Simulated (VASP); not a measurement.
A run of VASP 6.6.1 is set up as follows.

File INCAR:

```
SYSTEM = Hf8O15
ALGO     = Normal         ! electronic algorithm
EDIFF    = 1E-7           ! SCF threshold, eV
EDIFFG   = -0.03          ! ionic threshold
ENCUT    = 520            ! plane-wave cutoff, eV
GGA      = PE             ! functional
IBRION   = 2              ! ionic algorithm
ISIF     = 2              ! what is computed and relaxed
ISMEAR   = -1             ! smearing method
ISPIN    = 2              ! spin polarisation
KPAR     = 4            
LASPH    = .True.         ! aspherical terms in the spheres
LCHARG   = .False.        ! write CHGCAR
LMAXMIX  = 4              ! l up to which the mixer works
LORBIT   = 11             ! projections on sites
LREAL    = Auto         
LWAVE    = .False.        ! write WAVECAR
MAGMOM   = 0 0 0 0.5 0 0.5 0.5 0.5 0 0 0 0 0 0 0 0 0 0 0 0 0 0 0 ! initial moments
NELM     = 150            ! most SCF steps
NSW      = 60             ! ionic steps
PREC     = Accurate       ! precision mode
SIGMA    = 0.01           ! smearing width, eV
```

The input KPOINTS:

```
k-points
0
Gamma
  3 3 3
  0 0 0
```

File POSCAR:

```
Hf8O15
1.0
    0.0000000000      5.0321592200      5.0321592200
    5.0321592200      0.0000000000      5.0321592200
    5.0321592200      5.0321592200      0.0000000000
Hf O
8 15
Direct
    0.0000000000      0.0000000000      0.0000000000
    0.0000000000      0.0000000000      0.5000000000
    0.0000000000      0.5000000000      0.0000000000
    0.0000000000      0.5000000000      0.5000000000
    0.5000000000      0.0000000000      0.0000000000
    0.5000000000      0.0000000000      0.5000000000
    0.5000000000      0.5000000000      0.0000000000
    0.5000000000      0.5000000000      0.5000000000
    0.3750000000      0.3750000000      0.8750000000
    0.3750000000      0.8750000000      0.3750000000
    0.3750000000      0.8750000000      0.8750000000
    0.8750000000      0.3750000000      0.3750000000
    0.8750000000      0.3750000000      0.8750000000
    0.8750000000      0.8750000000      0.3750000000
    0.8750000000      0.8750000000      0.8750000000
    0.1250000000      0.1250000000      0.1250000000
    0.1250000000      0.1250000000      0.6250000000
    0.1250000000      0.6250000000      0.1250000000
    0.1250000000      0.6250000000      0.6250000000
    0.6250000000      0.1250000000      0.1250000000
    0.6250000000      0.1250000000      0.6250000000
    0.6250000000      0.6250000000      0.1250000000
    0.6250000000      0.6250000000      0.6250000000
```

Potentials or basis: VASP PAW PBE potentials, release 64 (Hf_pv, O).

The run is started by

```sh
$ cat potpaw_PBE.64/Hf_pv/POTCAR potpaw_PBE.64/O/POTCAR > POTCAR
$ mpirun -np 4 vasp_std > vasp.out
```

Problem. Predict the energy gained by relaxing.

Solution. 5.4 meV/atom.

Problem. What does it give for the net moment?

Solution. 0.00 μB per cell.

Problem. Estimate the band gap on the k mesh.

Solution. 1.17 eV.

Final structure:
```xyz
23
Lattice="0.0000 5.0322 5.0322 5.0322 0.0000 5.0322 5.0322 5.0322 0.0000" Properties=species:S:1:pos:R:3 pbc="T T T"
Hf    0.0131    0.0131    0.0131
Hf    2.5030    2.5030    0.0131
Hf    2.5030    0.0131    2.5030
Hf    5.0183    2.5299    2.5299
Hf    0.0131    2.5030    2.5030
Hf    2.5299    5.0183    2.5299
Hf    2.5299    2.5299    5.0183
Hf    5.0183    5.0183    5.0183
O     6.2902    6.2902    3.7497
O     6.2902    3.7497    6.2902
O     8.8307    6.2902    6.2902
O     3.7497    6.2902    6.2902
O     6.2902    8.8307    6.2902
O     6.2902    6.2902    8.8307
O     8.8063    8.8063    8.8063
O     1.2580    1.2580    1.2580
O     3.7741    3.7741    1.3126
O     3.7741    1.3126    3.7741
O     6.2356    3.7741    3.7741
O     1.3126    3.7741    3.7741
O     3.7741    6.2356    3.7741
O     3.7741    3.7741    6.2356
O     6.2902    6.2902    6.2902
```

Caveat: the cell differs from its parent crystal (atoms taken out); spin-orbit coupling is left out, which moves the levels of the heavy elements.

The PBE relaxation behind this (23 atoms in its input) took 13 min (wall time) on 4 MPI ranks of Intel Xeon 6975P-C (Granite Rapids). The host was shared, so the time is rough.
